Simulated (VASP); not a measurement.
Runs of VASP 6.6.1 on Cl. The structure is that of space group Fm-3m (No. 225), or close to it. The cells are those of the table. 

```tsv
task	cell	cutoff (eV)	gap on the mesh (eV)	pressure (GPa)
single point	a = 2.766 Å, angles 60.0°, 1 atom	500	none	(a)
single point	a = 2.768 Å, angles 60.0°, 1 atom	520	none	25.7
relaxation of cell and atoms	relaxed to 26 GPa from a = 2.768 Å, angles 60.0°, 1 atom	600	none	26.0
relaxation of cell and atoms	relaxed to 26 GPa from a = 2.766 Å, angles 60.0°, 1 atom	500	none	26.1
```

Alike in all rows: level PBE; potentials or basis VASP PAW PBE potentials, release 64 (Cl); no spin polarisation; k mesh 17 × 17 × 17; smearing fermi-dirac 0.05 eV.

Problem. Fill in the values left out.

Solution. (a) 25.9.

Caveats: an odd number of electrons without spin polarisation forces a metal; a magnetic or distorted state may lie lower; the cell stands under pressure (at least some runs); the cell is relaxed towards a set pressure, so the run minimises the enthalpy, not the energy (at least some runs).

A gap of «none» marks levels without a gap at the run's occupations.

Wall-clock times: PBE single point (2 runs), 14 to 15 s each; PBE cell relaxation (2 runs), 10 to 19 s each. They ran on one MPI rank of Intel Xeon 8481C or Intel Xeon Platinum 8259CL (Skylake/Cascade Lake). Launch command: `mpirun -np 1 vasp_std > vasp.out`. This isn't a like-for-like benchmark. The hosts were shared with other jobs, which can slow a run.
